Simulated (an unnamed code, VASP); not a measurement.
**C in VASP and in the unnamed code**

Contents of INCAR:

```
SYSTEM = C
ALGO = Normal
EDIFF = 1E-6
EDIFFG = -0.04
ENCUT = 600
GGA = PE
IBRION = 2
ISIF = 3
ISMEAR = 0
LASPH = .True.
LCHARG = .False.
LREAL = .False.
LWAVE = .False.
NELM = 80
NSW = 90
PREC = Accurate
SIGMA = 0.1
```

Contents of KPOINTS:

```
k-points
0
Gamma
  10 8 10
  0 0 0
```

The input POSCAR:

```
C
1.0
    1.7966886300      0.0000000000      0.0000000000
    0.0000000000      2.2282488500      0.0000000000
    0.0000000000      0.0000000000      1.8262882000
C
2
Direct
    0.5000000000      0.0000000000      0.8156311700
    0.0000000000      0.5000000000      0.1843688300
```

Input for the unnamed code:

```yaml
crystal:
  lattice:
    - [1.79668863, 0.0, 0.0]
    - [0.0, 2.22824885, 0.0]
    - [0.0, 0.0, 1.8262882]
  atoms:
    - { symbol: C, position: [0.5, 0.0, 0.81563117] }
    - { symbol: C, position: [0.0, 0.5, 0.18436883] }
basis:
  ecutwfc: 420
kpoints:
  mp_grid: { grid: [10, 8, 10] }
hamiltonian:
  xc: pbe
scf:
  occupations: { method: gaussian, width: 0.1 }
  lower_state_search: "off"
output:
  forces: true
  stress: true
  eigenvalues: true
relax:
  adjacent_minimum: "off"
  f_tol: 0.04
  max_steps: 70
  cell: { stress_tol: 0.4 }
```

Alike in both runs: task relaxation of cell and atoms; functional PBE; k mesh 10 × 8 × 10; occupations gaussian, width 0.1 eV; no spin polarisation.

|  | VASP | unnamed code |
| --- | --- | --- |
| version | VASP 6.6.1 | unnamed code |
| potentials or method | VASP PAW PBE potentials, release 64 (C), cutoff 600 eV | scalar-relativistic, plane waves, PAW |
| valence electrons in the cell | 8 | 8 |

The unnamed code gave:

| Item | Value |
| --- | --- |
| gap on the k mesh at the Fermi level, each at its own relaxed structure (eV) | none |
| relaxed volume (Å³/atom) | 5.73 |
| relaxed length of the cell vector where the two differ most in proportion (Å) | 2.013 |

Question: Which values does VASP return?

Answer: gap on the k mesh at the Fermi level, each at its own relaxed structure (eV): none; relaxed volume (Å³/atom): 6.01; relaxed length of the cell vector where the two differ most in proportion (Å): 2.175.

A gap of «none» marks a metal or a gap that the smearing closes. One of these differences is far larger than is usual between the two programs; its cause wasn't traced.

Noted on VASP's run: the volume moved by over 15 %.

Time and hardware:

- unnamed code: 29 s of wall time on 1 thread of an Arm Neoverse V1, started by `dft run input.yaml --threads 1 --pin off --max-ram 2560MiB --backend cpu --events-out ev --progress --plain --runs-dir out`.

Each run was timed once on a host shared with other jobs, which can slow it. The unnamed code's time covers its whole relaxation, of 18 steps. The unnamed code was a development build. These times show the scale of the cost.
